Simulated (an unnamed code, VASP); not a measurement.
## Two plane-wave programs on BaH2

The input INCAR:

```
PREC     = Accurate       # precision mode
ENCUT    = 600            # plane-wave cutoff, eV
EDIFF    = 1E-6           # SCF threshold, eV
ISMEAR   = -1             # smearing method
SIGMA    = 0.05           # smearing width, eV
LREAL    = False          # projectors in reciprocal space
LASPH    = True           # aspherical terms in the spheres
NELM     = 100            # most SCF steps
ALGO     = Normal         # electronic algorithm
ISIF     = 3              # what is computed and relaxed
LWAVE    = False          # write WAVECAR
LCHARG   = False          # write CHGCAR
GGA      = PS             # functional
IBRION   = 2              # ionic algorithm
NSW      = 60             # ionic steps
EDIFFG   = -0.01          # ionic threshold
```

File KPOINTS:

```
Automatic mesh
0
Gamma
  7 7 5
```

The input POSCAR:

```
BaH2
1.0
    4.4620250523      0.0000000000      0.0000000000
   -2.2310125262      3.8642270477      0.0000000000
    0.0000000000      0.0000000000      6.0552925900
Ba H
2 4
Direct
    0.3333333333      0.6666666667      0.2500000000
    0.6666666667      0.3333333333      0.7500000000
    0.0000000000      0.0000000000      0.0000000000
    0.0000000000      0.0000000000      0.5000000000
    0.6666666667      0.3333333333      0.2500000000
    0.3333333333      0.6666666667      0.7500000000
```

Contents of input.yaml:

```yaml
crystal:
  lattice:
    - [4.4620250523, 0.0, 0.0]
    - [-2.2310125262, 3.8642270477, 0.0]
    - [0.0, 0.0, 6.05529259]
  atoms:
    - { symbol: Ba, position: [0.3333333333, 0.6666666667, 0.25] }
    - { symbol: Ba, position: [0.6666666667, 0.3333333333, 0.75] }
    - { symbol: H, position: [0.0, 0.0, 0.0] }
    - { symbol: H, position: [0.0, 0.0, 0.5] }
    - { symbol: H, position: [0.6666666667, 0.3333333333, 0.25] }
    - { symbol: H, position: [0.3333333333, 0.6666666667, 0.75] }
hamiltonian:
  xc: pbesol
  pseudopotentials: { kind: paw }
kpoints:
  mp_grid: { grid: [7, 7, 5] }
scf:
  occupations: { method: fermi_dirac, width: 0.05 }
output:
  forces: true
  stress: true
  eigenvalues: true
relax:
  f_tol: 0.01
  max_steps: 40
  cell: { stress_tol: 0.05 }
```

Alike in both runs: task relaxation of cell and atoms; functional PBEsol; k mesh 7 × 7 × 5; occupations fermi-dirac, width 0.05 eV; no spin polarisation.

```csv
,VASP,unnamed code
version,VASP 6.6.1,unnamed code
potentials or method,"VASP PAW PBE potentials, release 64 (Ba_sv, H)",unnamed-code PAW
plane-wave cutoff (eV),600,420
valence electrons in the cell,24,24
```

|  | VASP | unnamed code | unnamed code less VASP |
| --- | --- | --- | --- |
| gap on the k mesh at the Fermi level, each at its own relaxed structure (eV) | 1.75 | 1.94 | +0.184 |
| relaxed volume (Å³/atom) | 16.44 | 16.08 | -0.359 |
| relaxed cell length with the largest relative difference (Å) | 5.866 | 5.796 | -0.0700 |

VASP's potentials were made for PBE, not for PBEsol.

Spin-orbit coupling is off throughout. Noted on the unnamed code's run: odd divisions of the mesh miss points on the zone boundary, where band edges often lie, so the gap on the mesh can be too wide; the plane-wave basis is chosen anew once the cell has moved, so the energies of steps on either side of that aren't comparable.

Run times:

- unnamed code: 11 s of wall time on 2 threads of an Arm Neoverse V1, started by `dft run input.yaml --threads 2 --pin off --max-ram 5632MiB --backend cpu --events-out ev --progress --plain --runs-dir out`.

Each run was timed once on a host shared with other jobs, which can slow it. The unnamed code's time covers its whole relaxation, of 6 steps. The unnamed code was a development build. These times show the scale of the cost.
